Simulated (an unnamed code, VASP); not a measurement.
# Zn: VASP beside the unnamed code

The input POSCAR:

```
Zn
1.0
   -1.5684003602      1.5684003602      1.5684003602
    1.5684003602     -1.5684003602      1.5684003602
    1.5684003602      1.5684003602     -1.5684003602
Zn
1
Direct
    0.0000000000      0.0000000000      0.0000000000
```

INCAR.step1

```
SYSTEM = Zn
PREC = Accurate ; ENCUT = 520
EDIFF = 1E-5 ; ISMEAR = 0
SIGMA = 0.05 ; LREAL = .FALSE.
LASPH = .TRUE. ; NELM = 100
ALGO = Normal ; ISIF = 2
LWAVE = .TRUE. ; LCHARG = .FALSE.
NBANDS = 12 ; GGA = PE
KPAR = 2
```

Contents of INCAR.step2:

```
SYSTEM = Zn
PREC = Accurate ; ENCUT = 520
EDIFF = 1E-6 ; ISMEAR = 0
SIGMA = 0.05 ; LREAL = .FALSE.
LASPH = .TRUE. ; NELM = 100
ALGO = Normal ; ISIF = 2
LWAVE = .FALSE. ; LCHARG = .FALSE.
GGA = PE ; LHFCALC = .TRUE.
HFSCREEN = 0.2079 ; PRECFOCK = Normal
NBANDS = 12 ; ISTART = 1
KPAR = 2
```

File KPOINTS:

```
regular mesh
0
G
  10 10 10
  0 0 0
```

Input for the unnamed code:

```yaml
crystal:
  lattice:
    - [-1.5684003602, 1.5684003602, 1.5684003602]
    - [1.5684003602, -1.5684003602, 1.5684003602]
    - [1.5684003602, 1.5684003602, -1.5684003602]
  atoms:
    - { symbol: Zn, position: [0.0, 0.0, 0.0] }
basis:
  ecutwfc: 420
  ecutrho_ratio: 4
kpoints:
  mp_grid: { grid: [10, 10, 10] }
  band_path:
    path:
      - [[0.0, 0.0, 0.0], [0.5, -0.5, 0.5], [0.0, 0.0, 0.5], [0.0, 0.0, 0.0], [0.25, 0.25, 0.25], [0.5, -0.5, 0.5]]
      - [[0.25, 0.25, 0.25], [0.0, 0.0, 0.5]]
    npoints: 4
hamiltonian:
  xc: hse06
scf:
  occupations: { method: gaussian, width: 0.05 }
  n_extra_bands: 7
output:
  forces: true
  stress: true
  eigenvalues: true
  populations: true
  dos: { projected: true, de: 0.02 }
  bader: false
```

Alike in both runs: task single point; functional HSE06; k mesh 10 × 10 × 10; occupations gaussian, width 0.05 eV; no spin polarisation.

|  | VASP | unnamed code |
| --- | --- | --- |
| version | VASP 6.6.1 | unnamed code |
| potentials or method | VASP PAW PBE potentials, release 64 (Zn) | scalar-relativistic, plane waves, PAW |
| plane-wave cutoff (eV) | 520 | 420 |
| valence electrons in the cell | 12 | 12 |

```csv
,VASP,unnamed code,unnamed code less VASP
gap on the k mesh at the Fermi level (eV),none,none,-
pressure (GPa),-0.1,0.0,+0.04
```

A gap of «none» marks a metal or a gap that the smearing closes. The unnamed code's warnings: filled band counts differ across k points, stress exchange threshold loose, stress scf threshold loose.
